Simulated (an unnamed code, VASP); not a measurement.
## Two plane-wave programs on AlNi2

The input INCAR:

```
PREC = Accurate
ENCUT = 520
EDIFF = 1E-7
ISMEAR = 0
SIGMA = 0.1
LREAL = F
LASPH = T
NELM = 100
ALGO = Normal
ISIF = 2
LWAVE = F
LCHARG = F
GGA = PS
NBANDS = 32
```

KPOINTS

```
regular mesh
0
Gamma
  2 2 2
```

File POSCAR:

```
AlNi2
1.0
    3.8833997290      0.0035951518      0.0418942255
   -1.9385863717      3.3884637583     -0.0471705976
    0.0517010489     -0.0373684394      4.8005580549
Al Ni
2 4
Direct
    0.2941537104      0.6632884256      0.2007235568
    0.6449110229      0.3381219655      0.7998074840
    0.3446027989      0.6667203775      0.6613333698
    0.6806524236      0.3508336496      0.3190820269
    0.0036351624      0.0115259456      0.5067817283
   -0.0113019179     -0.0137502413      0.0178130097
```

Input for the unnamed code:

```yaml
crystal:
  lattice:
    - [3.883399729, 0.0035951518, 0.0418942255]
    - [-1.9385863717, 3.3884637583, -0.0471705976]
    - [0.0517010489, -0.0373684394, 4.8005580549]
  atoms:
    - { symbol: Al, position: [0.2941537104, 0.6632884256, 0.2007235568] }
    - { symbol: Al, position: [0.6449110229, 0.3381219655, 0.799807484] }
    - { symbol: Ni, position: [0.3446027989, 0.6667203775, 0.6613333698] }
    - { symbol: Ni, position: [0.6806524236, 0.3508336496, 0.3190820269] }
    - { symbol: Ni, position: [0.0036351624, 0.0115259456, 0.5067817283] }
    - { symbol: Ni, position: [-0.0113019179, -0.0137502413, 0.0178130097] }
basis:
  ecutwfc: 420
kpoints:
  mp_grid: { grid: [2, 2, 2] }
hamiltonian:
  xc: pbesol
scf:
  occupations: { method: gaussian, width: 0.1 }
output:
  forces: true
  stress: true
  eigenvalues: true
```

Change from the starting cell: kmesh displaced: [2, 2, 2] Gamma-centred.

Alike in both runs: task single point; functional PBEsol; k mesh 2 × 2 × 2; occupations gaussian, width 0.1 eV; no spin polarisation.

|  | VASP | unnamed code |
| --- | --- | --- |
| version | VASP 6.6.1 | unnamed code |
| potentials or method | VASP PAW PBE potentials, release 64 (Al, Ni), cutoff 520 eV | scalar-relativistic, plane waves, PAW |
| valence electrons in the cell | 46 | 78 |

|  | VASP | unnamed code | unnamed code less VASP |
| --- | --- | --- | --- |
| gap on the k mesh at the Fermi level (eV) | none | none | - |
| pressure (GPa) | 14.4 | 14.3 | -0.03 |
| traceless stress, the component that is largest in VASP (GPa) | 2.84 | 2.87 | +0.025 |
| rms of the force components (eV/Å) | 0.983 | 0.981 | -0.0022 |

VASP's potentials were made for PBE, not for PBEsol. Atom by atom the forces differ by 0.006 eV/Å (rms over components). A gap of «none» marks a metal or a gap that the smearing closes. VASP's potentials hold 46 valence electrons a cell and the unnamed code's 78, so a difference there can come from the potentials and not from the codes.

The k mesh is coarse, so the values compare programs but aren't converged.

How long it took:

- unnamed code: 3.2 s of wall time on 1 thread of an Arm Neoverse N1, started by `dft run input.yaml --threads 1 --pin off --max-ram 2560MiB --backend cpu --events-out ev --progress --plain --runs-dir out`.

Each run was timed once on a host shared with other jobs, which can slow it. A run may also have computed things that aren't shown. The unnamed code was a development build.
